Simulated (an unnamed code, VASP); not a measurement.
Two plane-wave programs on RuPt2

```xyz
12
Lattice="1.3893 -2.4064 -0.0003 -4.1673 -2.4060 0.0000 0.0004 -0.0008 -13.5063" Properties=species:S:1:pos:R:3 pbc="T T T"
Ru   -1.3879   -2.4063  -10.1299
Ru    0.0008   -0.0003  -10.1297
Ru   -2.7785   -4.8129   -3.3769
Ru   -1.3895   -2.4067   -3.3768
Pt   -2.7787   -3.2094  -12.3193
Pt   -1.3897   -0.8032  -12.3192
Pt   -1.3877   -4.0104   -5.5663
Pt    0.0013   -1.6042   -5.5661
Pt   -2.7789   -3.2090   -7.9406
Pt   -1.3899   -0.8028   -7.9402
Pt   -1.3879   -4.0100   -1.1875
Pt    0.0011   -1.6038   -1.1873
```

Change from the starting cell: cell x2, atoms moved at random (sigma 0.15 Å) and cell strained at random (1.5 %), then relaxed without symmetry.

Alike in both runs: functional PBE; k mesh 8 × 4 × 2; occupations gaussian, width 0.2 eV; no spin polarisation.

The unnamed code relaxed the structure, and its values are those at the end. VASP's run is a single point on that final structure, the one shown.

```csv
,VASP,unnamed code
version,VASP 6.6.1,unnamed code
potentials or method,"VASP PAW PBE potentials, release 64 (Ru_pv, Pt), cutoff 520 eV","scalar-relativistic, plane waves, PAW"
valence electrons in the cell,136,208
```

|  | VASP | unnamed code | unnamed code less VASP |
| --- | --- | --- | --- |
| gap on the k mesh at the Fermi level (eV) | none | none | - |
| pressure (GPa) | -0.4 | 0.0 | +0.39 |

A gap of «none» marks a metal or a gap that the smearing closes. With one functional, cell and mesh, what is left measures potentials, basis and numerics. VASP's potentials hold 136 valence electrons a cell and the unnamed code's 208, so a difference there can come from the potentials and not from the codes.

Neither program's run includes spin-orbit coupling.

Run times:

- unnamed code: 228 s of wall time on 1 thread of an Intel Xeon 6975P-C (Granite Rapids), started by `dft run input.yaml --threads 1 --pin off --max-ram 2560MiB --backend cpu --events-out ev --progress --plain --runs-dir out`.

Each time is that of a single run on a host shared with other jobs, which can slow it. The unnamed code's time covers its whole relaxation, of 6 steps. The unnamed code was a development build. These times show the scale of the cost.
